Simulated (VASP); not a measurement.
TiC: single point with PBE

TiC, a slab with vacuum:

```xyz
4
Lattice="3.0637 0.0000 0.0000 0.0000 3.0637 0.0000 0.0000 0.0000 18.1664" Properties=species:S:1:pos:R:3 pbc="T T T"
Ti    0.0000    0.0000    8.0000
Ti    1.5319    1.5319   10.1664
C     1.5319    1.5319    8.0000
C     0.0000    0.0000   10.1664
```

| Item | Value |
| --- | --- |
| Program | VASP 6.6.1 |
| Task | single point |
| Functional | PBE |
| Potentials or basis | VASP PAW PBE potentials, release 64 (Ti_sv, C) |
| Cutoff | 520 eV |
| k mesh | 13 × 13 × 1 |
| Occupations | fermi-dirac, width 0.05 eV |
| Spin | no spin polarisation |
| Dipole correction | yes |
| Further INCAR settings | ALGO = Normal; EDIFF = 1e-06; NBANDS = 24 |

| Quantity | Value |
| --- | --- |
| Largest force | 1.231 eV/Å |
| Band gap on the k mesh | zero (bands 16 and 17 overlap by 0.22 eV) |

Forces on the atoms (eV/Å):
```
Ti   0.000  0.000  1.231
Ti   0.000  0.000 -1.231
C    0.000  0.000 -0.186
C    0.000  0.000  0.186
```

Levels at points of the mesh, in eV from the Fermi level:
```tsv
k point	band 14	band 15	band 16	band 17	band 18	band 19
(0.00, 0.00, 0.00)	-0.08	-0.08	0.01	0.52	1.00	1.00
```

Run time: 2.5 min on 1 thread of Intel Xeon 8481C (shared host), peak memory 0.32 GiB.
